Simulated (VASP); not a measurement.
# Li4GeN2: single point with PBE

The system is Li4GeN2.

```
Li Ge N
1.0
     6.12502    0.00000    0.00000
    -3.06251    5.30442    0.00000
     0.00000    0.00000    5.27091
Li Ge N
4 1 2
Direct
  0.50010 0.00000 0.00000
  0.00000 0.50010 0.00000
  0.49990 0.49990 0.00000
  0.00000 0.00000 0.50000
  0.00000 0.00000 0.00000
  0.33333 0.66667 0.00000
  0.66667 0.33333 0.00000
```

The cell was generated, and may not be a known phase.

| Quantity | Value |
| --- | --- |
| Program | VASP 6.6.1 |
| Task | single point |
| Functional | PBE |
| Potentials or basis | VASP PAW PBE potentials, release 64 (Li_sv, Ge_d, N) |
| Cutoff | 750 eV |
| k mesh | 3 × 3 × 3 |
| Occupations | gaussian, width 0.15 eV |
| Spin | no spin polarisation |

The pressure is 0.3 GPa and the band gap on the k mesh is zero (bands 18 and 19 overlap by 0.50 eV).

Stress tensor (GPa, compression positive):
```
0.36 0.00 0.00
0.00 0.36 0.00
0.00 0.00 0.09
```

Levels at points of the mesh, in eV from the Fermi level:
| k point | band 13 | band 14 | band 15 | band 16 | band 17 | band 18 | band 19 | band 20 | band 21 | band 22 |
| --- | --- | --- | --- | --- | --- | --- | --- | --- | --- | --- |
| (0.00, 0.00, 0.00) | -1.47 | -1.47 | -0.97 | -0.18 | -0.18 | 0.28 | 0.35 | 1.26 | 1.26 | 2.78 |

Run time: 86 s on 1 thread of Intel(R) Xeon(R) Processor (Emerald Rapids) (shared host), peak memory 0.41 GiB.

Caveat: the k points lie up to 0.40 Å⁻¹ apart, too coarse for converged energies and pressures of a metal.
